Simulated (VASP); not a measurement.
# LiCl (Fm-3m) in VASP: a series of runs

Runs on LiCl. Level: PBEsol. Tasks: elastic constants.

Program: VASP 6.6.1. These are calculated values, not measurements. Logs are shortened: lines on timing, memory, paths and dates and some standing lists are left out, and cuts for length are marked.

### 1 The cell of the first run

The structure is cubic, space group Fm-3m (No. 225). Conventional cell: a = 4.661 Å, b = 4.661 Å, c = 4.661 Å, α = 90.00°, β = 90.00°, γ = 90.00°. Li (site symmetry m-3m) has 6 Cl at 2.33 Å within 3.1 Å. Within 3.1 Å of Cl (site symmetry m-3m) lie 6 Li at 2.33 Å.

### 2 Elastic constants, PBEsol

INCAR reads:

```
SYSTEM = LiCl
PREC = Accurate ; ENCUT = 600
EDIFF = 1E-8 ; ISMEAR = 0
SIGMA = 0.01 ; LREAL = .FALSE.
LASPH = .TRUE. ; NELM = 80
ALGO = Normal ; ISIF = 3
LWAVE = .FALSE. ; LCHARG = .FALSE.
GGA = PS ; NBANDS = 12
IBRION = 6 ; NFREE = 2
POTIM = 0.015 ; NSW = 1
```

KPOINTS reads:

```
Automatic mesh
0
G
  8 8 8
  0 0 0
```

POSCAR reads:

```
LiCl
1.0
    0.0000000000      2.3302826122      2.3302826122
    2.3302826122      0.0000000000      2.3302826122
    2.3302826122      2.3302826122      0.0000000000
Li Cl
1 1
Direct
    0.0000000000      0.0000000000      0.0000000000
    0.5000000000      0.5000000000      0.5000000000
```

Potentials or basis: VASP PAW PBE potentials, release 64 (Li_sv, Cl).

On the command line:

```console
cat potpaw_PBE.64/Li_sv/POTCAR potpaw_PBE.64/Cl/POTCAR > POTCAR
mpirun -np 1 vasp_std > vasp.out
```

OUTCAR:

```text
SYSTEM = LiCl
   PREC = Accurate
   ENCUT = 600
   EDIFF = 1E-8
   ISMEAR = 0
   LREAL = .FALSE.
   LASPH = .TRUE.
   NELM = 80
   ISIF = 3
   GGA = PS
   IBRION = 6
   NFREE = 2
   POTIM = 0.015
   NSW = 1

 ion  position               nearest neighbor table
   1  0.000  0.000  0.000-   2 2.33   2 2.33   2 2.33   2 2.33   2 2.33   2 2.33
   2  0.500  0.500  0.500-   1 2.33   1 2.33   1 2.33   1 2.33   1 2.33   1 2.33

  LATTYP: Found a face centered cubic cell.
 ALAT       =     4.6605652244

  Lattice vectors:

 A1 = (   0.0000000000,   2.3302826122,   2.3302826122)
 A2 = (   2.3302826122,   0.0000000000,   2.3302826122)
 A3 = (   2.3302826122,   2.3302826122,   0.0000000000)

Analysis of symmetry for initial positions (statically):
=====================================================================
 Subroutine PRICEL returns:
 Original cell was already a primitive cell.

 Routine SETGRP: Setting up the symmetry group for a
 face centered cubic supercell.

 Subroutine GETGRP returns: Found 48 space group operations
 (whereof 48 operations were pure point group operations)
 out of a pool of 48 trial point group operations.

The static configuration has the point symmetry O_h .

Analysis of symmetry for dynamics (positions and initial velocities):
=====================================================================
 Subroutine PRICEL returns:
 Original cell was already a primitive cell.

 Routine SETGRP: Setting up the symmetry group for a
 face centered cubic supercell.

 Subroutine GETGRP returns: Found 48 space group operations
 (whereof 48 operations were pure point group operations)
 out of a pool of 48 trial point group operations.

The dynamic configuration has the point symmetry O_h .

 Subroutine INISYM returns: Found 48 space group operations
[... 695 lines left out ...]
      1     -39.4320      2.00000
      2     -10.2496      2.00000
      3      -0.8092      2.00000
      4       0.9739      2.00000
      5       2.1654      2.00000
      6      11.6952      0.00000
      7      12.6704      0.00000
      8      14.1840      0.00000
      9      16.5882      0.00000
     10      19.9044      0.00000
     11      21.4227      0.00000
     12      23.2728      0.00000

 [... further k-points ...]

------------------------ aborting loop because EDIFF is reached ----------------------------------------

  FORCE on cell =-STRESS in cart. coord.  units (eV):
  Direction    XX          YY          ZZ          XY          YZ          ZX
  --------------------------------------------------------------------------------------
  -------------------------------------------------------------------------------------
  Total        2.3747486      2.3695496      2.3695496      0.0000000     -0.0000000      0.0000000
  in kB      150.3392695    150.0101362    150.0101362      0.0000000     -0.0000000      0.0000000
  external PRESSURE =     150.1198473 kB  Pullay stress =       0.0000000 kB
[... 17 lines left out ...]
  FREE ENERGIE OF THE ION-ELECTRON SYSTEM (eV)
  ---------------------------------------------------
  free  energy   TOTEN  =        -7.3670726458 eV

  energy  without entropy=       -7.3670726458  energy(sigma->0) =       -7.36707265

 INTERNAL STRAIN TENSORS FROM STRAINED CELLS
 ============================================

 INTERNAL STRAIN TENSOR FOR ION    1 for displacements in x,y,z  (eV/Angst):
          X           Y           Z          XY          YZ          ZX
  --------------------------------------------------------------------------------
  x    -0.00000     0.00000     0.00000    -0.00000    -0.00000     0.00000
  y     0.00000     0.00000    -0.00000     0.00000     0.00000     0.00000
  z    -0.00000    -0.00000     0.00000    -0.00000    -0.00000     0.00000

 INTERNAL STRAIN TENSORS FROM DISPLACED ATOMS
 ============================================

 INTERNAL STRAIN TENSOR FOR ION    1 for displacements in x,y,z  (eV/Angst):
          X           Y           Z          XY          YZ          ZX
  --------------------------------------------------------------------------------
  x     0.00000     0.00000     0.00000     0.00000     0.00000     0.00000
  y     0.00000     0.00000     0.00000     0.00000     0.00000     0.00000
  z     0.00000     0.00000     0.00000     0.00000     0.00000     0.00000

 INTERNAL STRAIN TENSOR FOR ION    2 for displacements in x,y,z  (eV/Angst):
          X           Y           Z          XY          YZ          ZX
  --------------------------------------------------------------------------------
  x     0.00000     0.00000     0.00000     0.00000     0.00000     0.00000
  y     0.00000     0.00000     0.00000     0.00000     0.00000     0.00000
  z     0.00000     0.00000     0.00000     0.00000     0.00000     0.00000

 Eigenvectors and eigenvalues of the dynamical matrix
 ----------------------------------------------------

   1 f  =   11.326872 THz    71.168838 2PiTHz  377.823795 cm-1    46.844159 meV
             X         Y         Z           dx          dy          dz
      0.000000  0.000000  0.000000     0.000000    0.913502    0.000000
      2.330283  2.330283  2.330283     0.000000   -0.406834    0.000000
[... 21 lines left out ...]
   6 f/i=    0.006541 THz     0.041097 2PiTHz    0.218175 cm-1     0.027050 meV
             X         Y         Z           dx          dy          dz
      0.000000  0.000000  0.000000    -0.379714   -0.144609    0.020470
      2.330283  2.330283  2.330283    -0.852608   -0.324704    0.045963

--------------------------------------------------------------------------------------------------------

 ELASTIC MODULI CONTR FROM IONIC RELAXATION (kBar)
 Direction    XX          YY          ZZ          XY          YZ          ZX
 --------------------------------------------------------------------------------
 XX           0.0000      0.0000      0.0000      0.0000      0.0000      0.0000
 YY           0.0000      0.0000      0.0000      0.0000      0.0000      0.0000
 ZZ           0.0000      0.0000      0.0000      0.0000      0.0000      0.0000
 XY           0.0000      0.0000      0.0000      0.0000      0.0000      0.0000
 YZ           0.0000      0.0000      0.0000      0.0000      0.0000      0.0000
 ZX           0.0000      0.0000      0.0000      0.0000      0.0000      0.0000
 --------------------------------------------------------------------------------

 TOTAL ELASTIC MODULI (kBar)
 Direction    XX          YY          ZZ          XY          YZ          ZX
 --------------------------------------------------------------------------------
 XX        1754.5051    294.8409    294.8409      0.0000     -0.0000      0.0000
 YY         294.8409   1754.5051    294.8409     -0.0000     -0.0000      0.0000
 ZZ         294.8409    294.8409   1754.5051      0.0000     -0.0000      0.0000
 XY           0.0000     -0.0000      0.0000    401.1719      0.0000      0.0000
 YZ          -0.0000     -0.0000     -0.0000      0.0000    401.1719      0.0000
 ZX           0.0000      0.0000      0.0000      0.0000      0.0000    401.1719
 --------------------------------------------------------------------------------
```

Wall time 9.8 min (1 thread of Intel Xeon Platinum 8259CL at 2.50GHz (Skylake/Cascade Lake), shared host); peak memory 0.22 GiB.

What came out:

- Elastic constants C11, C12, C44: 190, 44, 40 GPa
- Voigt bulk modulus: 93 GPa
- Highest phonon frequency at Γ, LO-TO splitting left out: 378 cm⁻¹

Phonon frequencies in cm⁻¹ (negative: imaginary):
```csv
q point,frequencies
"(0.000, 0.000, 0.000)",0 0 0 378 378 378
```

Elastic tensor in Voigt notation (GPa, in the Cartesian axes of the cell as first typed):
```
190  44  44   0   0   0
 44 190  44   0   0   0
 44  44 190   0   0   0
  0   0   0  40   0   0
  0   0   0   0  40   0
  0   0   0   0   0  40
```

Clamped-ion elastic tensor (GPa):
```
190  44  44   0   0   0
 44 190  44   0   0   0
 44  44 190   0   0   0
  0   0   0  40   0   0
  0   0   0   0  40   0
  0   0   0   0   0  40
```

Pressure term: the cell is under a pressure of 15.0 GPa, the mean of the first three numbers on the first "in kB" line of OUTCAR. That line isn't among those quoted here. VASP's IBRION = 6 tables leave the pressure out of the nine constants of the upper-left block (C11, C12, …, C33). This is a convention, and it matters only for a stressed cell: the moduli and the test of stability need the slopes of stress against strain, which include it. So 15.0 GPa was added to those nine, and the others, such as C44, are unchanged. That makes C11 190 GPa in place of 175, and the Voigt bulk modulus 93 GPa in place of 78. The table in the OUTCAR excerpt is as VASP printed it.

Caveat: the cell is under stress, which shifts elastic constants; the cutoff is under 1.25 times the usual one of these potentials, so pressure, stress and relaxed cells hold a basis-set (Pulay) error; the PAW data sets were made with another functional, which shifts forces and pressure a little.

### 3 Elastic constants, PBEsol

This run uses another cell than the first one, of 13.44 Å³/atom.

INCAR reads:

```
SYSTEM = LiCl
ALGO = Normal ; EDIFF = 1E-8
ENCUT = 600 ; GGA = PS
IBRION = 6 ; ISIF = 3
ISMEAR = 0 ; LASPH = .TRUE.
LCHARG = .FALSE. ; LREAL = .FALSE.
LWAVE = .FALSE. ; NELM = 60
NFREE = 2 ; NSW = 1
POTIM = 0.015 ; PREC = Accurate
SIGMA = 0.01
```

KPOINTS reads:

```
k-points
0
G
  8 8 8
  0 0 0
```

POSCAR reads:

```
LiCl
1.0
    0.0000000000      2.3778393701      2.3778393701
    2.3778393701      0.0000000000      2.3778393701
    2.3778393701      2.3778393701      0.0000000000
Li Cl
1 1
Direct
    0.0000000000      0.0000000000      0.0000000000
    0.5000000000      0.5000000000      0.5000000000
```

Potentials or basis: VASP PAW PBE potentials, release 64 (Li_sv, Cl).

On the command line:

```console
cat potpaw_PBE.64/Li_sv/POTCAR potpaw_PBE.64/Cl/POTCAR > POTCAR
mpirun -np 1 vasp_std > vasp.out
```

OUTCAR:

```text
SYSTEM = LiCl
   EDIFF = 1E-8
   ENCUT = 600
   GGA = PS
   IBRION = 6
   ISIF = 3
   ISMEAR = 0
   LASPH = .TRUE.
   LREAL = .FALSE.
   NELM = 60
   NFREE = 2
   NSW = 1
   POTIM = 0.015
   PREC = Accurate

 ion  position               nearest neighbor table
   1  0.000  0.000  0.000-   2 2.38   2 2.38   2 2.38   2 2.38   2 2.38   2 2.38
   2  0.500  0.500  0.500-   1 2.38   1 2.38   1 2.38   1 2.38   1 2.38   1 2.38

  LATTYP: Found a face centered cubic cell.
 ALAT       =     4.7556787402

  Lattice vectors:

 A1 = (   0.0000000000,   2.3778393701,   2.3778393701)
 A2 = (   2.3778393701,   0.0000000000,   2.3778393701)
 A3 = (   2.3778393701,   2.3778393701,   0.0000000000)

Analysis of symmetry for initial positions (statically):
=====================================================================
 Subroutine PRICEL returns:
 Original cell was already a primitive cell.

 Routine SETGRP: Setting up the symmetry group for a
 face centered cubic supercell.

 Subroutine GETGRP returns: Found 48 space group operations
 (whereof 48 operations were pure point group operations)
 out of a pool of 48 trial point group operations.

The static configuration has the point symmetry O_h .

Analysis of symmetry for dynamics (positions and initial velocities):
=====================================================================
 Subroutine PRICEL returns:
[... 661 lines left out ...]
      4       2.5053      2.00000
      5       2.5053      2.00000
      6      10.1743      0.00000
      7      14.4216      0.00000
      8      14.4216      0.00000
      9      14.4230      0.00000
[... 305 lines left out ...]
  FREE ENERGIE OF THE ION-ELECTRON SYSTEM (eV)
  ---------------------------------------------------
  free  energy   TOTEN  =        -7.4904205675 eV

  energy  without entropy=       -7.4904205675  energy(sigma->0) =       -7.49042057

 INTERNAL STRAIN TENSORS FROM STRAINED CELLS
 ============================================

 INTERNAL STRAIN TENSOR FOR ION    1 for displacements in x,y,z  (eV/Angst):
          X           Y           Z          XY          YZ          ZX
  --------------------------------------------------------------------------------
  x    -0.00000    -0.00000     0.00000     0.00000     0.00000    -0.00000
  y    -0.00000     0.00000     0.00000     0.00000    -0.00000     0.00000
  z     0.00000     0.00000    -0.00000     0.00000    -0.00000     0.00000

 INTERNAL STRAIN TENSORS FROM DISPLACED ATOMS
 ============================================

 INTERNAL STRAIN TENSOR FOR ION    1 for displacements in x,y,z  (eV/Angst):
          X           Y           Z          XY          YZ          ZX
  --------------------------------------------------------------------------------
  x     0.00000     0.00000     0.00000     0.00000     0.00000     0.00000
  y     0.00000     0.00000     0.00000     0.00000     0.00000     0.00000
  z     0.00000     0.00000     0.00000     0.00000     0.00000     0.00000

 INTERNAL STRAIN TENSOR FOR ION    2 for displacements in x,y,z  (eV/Angst):
          X           Y           Z          XY          YZ          ZX
  --------------------------------------------------------------------------------
  x     0.00000     0.00000     0.00000     0.00000     0.00000     0.00000
  y     0.00000     0.00000     0.00000     0.00000     0.00000     0.00000
  z     0.00000     0.00000     0.00000     0.00000     0.00000     0.00000

 Eigenvectors and eigenvalues of the dynamical matrix
 ----------------------------------------------------

   1 f  =   10.031371 THz    63.028962 2PiTHz  334.610514 cm-1    41.486398 meV
             X         Y         Z           dx          dy          dz
      0.000000  0.000000  0.000000     0.913865   -0.000000    0.000000
      2.377839  2.377839  2.377839    -0.406019    0.000000    0.000000
[... 21 lines left out ...]
   6 f/i=    0.003156 THz     0.019830 2PiTHz    0.105274 cm-1     0.013052 meV
             X         Y         Z           dx          dy          dz
      0.000000  0.000000  0.000000    -0.108158    0.374043    0.115088
      2.377839  2.377839  2.377839    -0.243441    0.841893    0.259040

--------------------------------------------------------------------------------------------------------

 ELASTIC MODULI CONTR FROM IONIC RELAXATION (kBar)
 Direction    XX          YY          ZZ          XY          YZ          ZX
 --------------------------------------------------------------------------------
 XX           0.0000      0.0000      0.0000      0.0000      0.0000      0.0000
 YY           0.0000      0.0000      0.0000      0.0000      0.0000      0.0000
 ZZ           0.0000      0.0000      0.0000      0.0000      0.0000      0.0000
 XY           0.0000      0.0000      0.0000      0.0000      0.0000      0.0000
 YZ           0.0000      0.0000      0.0000      0.0000      0.0000      0.0000
 ZX           0.0000      0.0000      0.0000      0.0000      0.0000      0.0000
 --------------------------------------------------------------------------------

 TOTAL ELASTIC MODULI (kBar)
 Direction    XX          YY          ZZ          XY          YZ          ZX
 --------------------------------------------------------------------------------
 XX        1398.8204    271.0344    271.0344     -0.0000     -0.0000      0.0000
 YY         271.0344   1398.8204    271.0344     -0.0000      0.0000      0.0000
 ZZ         271.0344    271.0344   1398.8204     -0.0000     -0.0000      0.0000
 XY          -0.0000     -0.0000     -0.0000    356.4679     -0.0000     -0.0000
 YZ          -0.0000      0.0000     -0.0000     -0.0000    356.4679     -0.0000
 ZX           0.0000      0.0000      0.0000     -0.0000     -0.0000    356.4679
 --------------------------------------------------------------------------------
```

OSZICAR:

```text
N       E                     dE             d eps       ncg     rms          rms(c)
DAV:   1     0.466778759047E+02    0.46678E+02   -0.48215E+03   522   0.115E+03
DAV:   2    -0.585450650550E+01   -0.52532E+02   -0.51431E+02   767   0.177E+02
DAV:   3    -0.750805759126E+01   -0.16536E+01   -0.16521E+01   641   0.369E+01
[... 200 lines left out ...]
DAV:   5    -0.749042114077E+01   -0.81085E-06   -0.30774E-05  1157   0.468E-02    0.102E-02
DAV:   6    -0.749042057028E+01    0.57049E-06   -0.40703E-06  1259   0.180E-02    0.177E-03
DAV:   7    -0.749042058495E+01   -0.14671E-07   -0.83407E-07  1322   0.661E-03    0.115E-03
DAV:   8    -0.749042056662E+01    0.18331E-07   -0.19377E-07  1156   0.330E-03    0.712E-04
DAV:   9    -0.749042056749E+01   -0.86868E-09   -0.11165E-08   731   0.995E-04
  17 F= -.74904206E+01 E0= -.74904206E+01  d E =-.487434-103
```

Wall time 6.3 min (1 thread of Intel Xeon Platinum 8259CL at 2.50GHz (Skylake/Cascade Lake), shared host); peak memory 0.22 GiB.

What came out:

- Elastic constants C11, C12, C44: 150, 37, 36 GPa
- Voigt bulk modulus: 75 GPa
- Highest phonon frequency at Γ, LO-TO splitting left out: 335 cm⁻¹

Phonon frequencies in cm⁻¹ (negative: imaginary):
```csv
q point,frequencies
"(0.000, 0.000, 0.000)",0 0 0 335 335 335
```

Elastic tensor in Voigt notation (GPa, in the Cartesian axes of the cell as first typed):
```
150  37  37   0   0   0
 37 150  37   0   0   0
 37  37 150   0   0   0
  0   0   0  36   0   0
  0   0   0   0  36   0
  0   0   0   0   0  36
```

Clamped-ion elastic tensor (GPa):
```
150  37  37   0   0   0
 37 150  37   0   0   0
 37  37 150   0   0   0
  0   0   0  36   0   0
  0   0   0   0  36   0
  0   0   0   0   0  36
```

Pressure term: here the cell is under a pressure of 9.9 GPa, so 9.9 GPa was added to the nine constants of the upper-left block (C11, C12, …, C33). That makes C11 150 GPa in place of 140, and the Voigt bulk modulus 75 GPa in place of 65. The table in the OUTCAR excerpt is as VASP printed it.

Caveat: the cell is under stress, which shifts elastic constants; the cutoff is under 1.25 times the usual one of these potentials, so pressure, stress and relaxed cells hold a basis-set (Pulay) error; the PAW data sets were made with another functional, which shifts forces and pressure a little.

(Part 1 of 2 ends here.)
